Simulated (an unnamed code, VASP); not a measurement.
**One calculation of SiGe, two programs**

```
Si Ge
1.0
     3.98247    0.00000    0.00000
    -1.99123    3.44892    0.00000
     0.00000    0.00000    6.58275
Si Ge
2 2
Direct
  0.66667 0.33333 0.87462
  0.33333 0.66667 0.37462
  0.66667 0.33333 0.50037
  0.33333 0.66667 0.00037
```

Alike in both runs: task single point; functional r2SCAN; k mesh 12 × 12 × 4; occupations gaussian, width 0.02 eV; no spin polarisation.

```csv
,VASP,unnamed code
version,VASP 6.6.1,unnamed code
potentials or method,"VASP PAW PBE potentials, release 64 (Si, Ge_d)","scalar-relativistic, plane waves, PAW"
plane-wave cutoff (eV),520,500
valence electrons in the cell,36,36
```

The unnamed code gave:

```
gap on the k mesh at the Fermi level (eV)                     : 0.61
least direct gap on the mesh (eV)                             : 0.61
pressure (GPa)                                                : -4.4
traceless stress, the component that is largest in VASP (GPa) : -0.07
```

Question: What did VASP give for the same quantities?

Answer: gap on the k mesh at the Fermi level (eV): 0.60; least direct gap on the mesh (eV): 0.60; pressure (GPa): -4.4; traceless stress, the component that is largest in VASP (GPa): -0.08.

VASP's potentials were made for PBE, not for r2SCAN.

How long it took:

|  | VASP | unnamed code |
| --- | --- | --- |
| wall time | not given | 12 s |
| run on | 1 core | 1 thread |
| processor | Intel Xeon 8259CL | AMD EPYC 9R45 (Zen 5) |
| launch command | `mpirun -np 1 vasp_std > vasp.out` | `dft run input.yaml --threads 1 --pin off --max-ram 2560MiB --backend cpu --events-out ev --progress --plain --runs-dir out` |

Each time is that of a single run on a shared host, so it is rough. A time includes anything else that the run computed. The unnamed code was a development build. These times show the scale of the cost.
